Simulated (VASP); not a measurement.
Set up this calculation in VASP 6.6.1, as the native input.

```yaml
Task: single point
Functional: LDA
Potentials_or_basis: VASP PAW LDA potentials, release 64 (Ba_sv, Sr_sv)
Cutoff: 500 eV
k_mesh: 4 × 4 × 4
Occupations: methfessel-paxton, width 0.1 eV
Spin: no spin polarisation
Dipole_correction: no
Further_INCAR_settings: ALGO = Normal; EDIFF = 1e-06; NBANDS = 28
```

The structure of BaSr3 lies in POSCAR:

```
BaSr3
1.0
    5.8772873143      0.0000000000      0.0000000000
    0.0000000000      5.8772873143      0.0000000000
    0.0000000000      0.0000000000      5.8772873143
Ba Sr
1 3
Direct
    0.0000000000      0.0000000000      0.0000000000
    0.0000000000      0.5000000000      0.5000000000
    0.5000000000      0.0000000000      0.5000000000
    0.5000000000      0.5000000000      0.0000000000
```

The input as run:

INCAR

```
SYSTEM = BaSr3
PREC = Accurate ; ENCUT = 500
EDIFF = 1E-6 ; ISMEAR = 1
SIGMA = 0.1 ; LREAL = .FALSE.
LASPH = .TRUE. ; NELM = 120
ALGO = Normal ; ISIF = 2
LWAVE = .FALSE. ; LCHARG = .TRUE.
GGA = CA ; LELF = .TRUE.
LVHAR = .TRUE. ; NBANDS = 28
GGA_COMPAT = .FALSE.
```

KPOINTS

```
Automatic mesh
0
G
  4 4 4
  0 0 0
```

Potentials or basis: VASP PAW LDA potentials, release 64 (Ba_sv, Sr_sv).

Run with:

```bash
$ cat potpaw_LDA.64/Ba_sv/POTCAR potpaw_LDA.64/Sr_sv/POTCAR > POTCAR
$ mpirun -np 1 vasp_std > vasp.out
```

Results of the run:

```json
{
  "Pressure": "0.0 GPa",
  "Band gap on the k mesh": "zero (bands 20 and 21 overlap by 0.15 eV)"
}
```

Caveat: spin-orbit coupling is left out, which moves the levels of the heavy elements.

It took 48 s on 1 thread of Intel(R) Xeon(R) Processor (Emerald Rapids), on a shared host, peak memory 0.27 GiB.
